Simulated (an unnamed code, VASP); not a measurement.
# MoS2 in VASP and in the unnamed code

```
CELL_PARAMETERS angstrom
1.58550 0.91539 6.11500
-1.58550 0.91539 6.11500
0.00000 -1.83078 6.11500
ATOMIC_POSITIONS crystal
Mo 0.00000 0.00000 0.00000
S 0.75000 0.75000 0.75000
S 0.25000 0.25000 0.25000
```

Alike in both runs: task single point; functional LDA; k mesh 11 × 11 × 11; no spin polarisation.

```csv
,VASP,unnamed code
version,VASP 6.6.1,unnamed code
potentials or method,"VASP PAW LDA potentials, release 64 (Mo_sv, S), cutoff 520 eV","plane waves, PAW"
occupations,"fermi-dirac, width 0.1 eV",fermi-dirac
valence electrons in the cell,26,26
```

```csv
,VASP,unnamed code,unnamed code less VASP
pressure (GPa),0.3,0.2,-0.12
"traceless stress, the component that is largest in VASP (GPa)",2.98,2.97,-0.008
```

LDA's correlation is that of Perdew and Zunger in VASP and of Perdew and Wang (1992) in the unnamed code.
